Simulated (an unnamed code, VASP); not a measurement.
# RbAgBr2: VASP beside the unnamed code

```
CELL_PARAMETERS angstrom
2.22750 1.28605 7.30146
-2.22750 1.28605 7.30146
0.00000 -2.57209 7.30146
ATOMIC_POSITIONS crystal
Rb 0.00000 0.00000 0.00000
Ag 0.50000 0.50000 0.50000
Br 0.23340 0.23340 0.23340
Br 0.76660 0.76660 0.76660
```

Alike in both runs: task single point; functional PBE; k mesh 6 × 6 × 6; no spin polarisation.

|  | VASP | unnamed code |
| --- | --- | --- |
| version | VASP 6.6.1 | unnamed code |
| potentials or method | VASP PAW PBE potentials, release 64 (Rb_sv, Ag, Br) | plane waves, PAW |
| plane-wave cutoff (eV) | 520 | 420 |
| occupations | gaussian, width 0.01 eV | fixed |
| valence electrons in the cell | 34 | 42 |

The unnamed code gave:

* gap on the k mesh at the Fermi level (eV): 2.18
* pressure (GPa): 0.7
* traceless stress, the component that is largest in VASP (GPa): -0.07
* rms of the force components (eV/Å): 0.006

Question: What did VASP give for the same quantities?

Answer: gap on the k mesh at the Fermi level (eV): 2.18; pressure (GPa): 0.7; traceless stress, the component that is largest in VASP (GPa): -0.06; rms of the force components (eV/Å): 0.003.

Atom by atom the forces differ by 0.003 eV/Å (rms over components). VASP's potentials hold 34 valence electrons a cell and the unnamed code's 42, so a difference there can come from the potentials and not from the codes.

Cost of the runs:

- unnamed code: 3.1 s of wall time on 2 threads of an Arm Neoverse V1, started by `dft run input.yaml --threads 2 --pin off --max-ram 2764MiB --backend cpu --events-out ev --progress --plain --runs-dir out`.

Each time is that of a single run on a shared host, so it is rough. A run may also have computed things that aren't shown. The unnamed code was a development build. These times show the scale of the cost.
